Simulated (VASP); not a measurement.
Here is a VASP 6.6.1 calculation.

INCAR

```
SYSTEM = AlAs
PREC = Accurate
ENCUT = 400
EDIFF = 1E-6
ISMEAR = 0
SIGMA = 0.05
LREAL = .False.
LASPH = .True.
NELM = 120
ALGO = Normal
ISIF = 2
LWAVE = .False.
LCHARG = .True.
LDIPOL = .True.
IDIPOL = 3
DIPOL = 0.5 0.5 0.391
GGA = PE
IVDW = 12
LELF = .True.
LVHAR = .True.
LVACPOTAV = .True.
NBANDS = 16
GGA_COMPAT = .False.
NELMDL = -8
```

The input KPOINTS:

```
Automatic mesh
0
Gamma
  9 9 1
  0 0 0
```

The input POSCAR:

```
AlAs
1.0
    4.0381638309      0.0000000000      0.0000000000
   -2.0190819154      3.4971524622      0.0000000000
    0.0000000000      0.0000000000     18.4172773539
Al As
2 2
Direct
    0.3333333333      0.6666666667      0.2692384212
    0.3333333333      0.6666666667      0.5368479371
    0.6666666667      0.3333333333      0.2443357894
    0.6666666667      0.3333333333      0.5119453053
```

Potentials or basis: VASP PAW PBE potentials, release 64 (Al, As).

Run with:

```sh
$ cat potpaw_PBE.64/Al/POTCAR potpaw_PBE.64/As/POTCAR > POTCAR
$ mpirun -np 1 vasp_std > vasp.out
```

(1) Estimate the largest force.

(2) What does it give for the band gap on the k mesh?

(3) Estimate the dispersion energy per atom.

## Answers

(1) 0.058 eV/Å.

(2) 0.94 eV (least direct gap 1.23 eV).

(3) -0.160 eV.

Caveat: the cell differs from its parent crystal (layers slid over each other).

Run time: the PBE+D3(BJ) single point behind this (4 atoms in its input) took 33 s of wall time on one MPI rank of Intel Xeon 6975P-C (Granite Rapids). The host was shared with other jobs, which can slow a run.
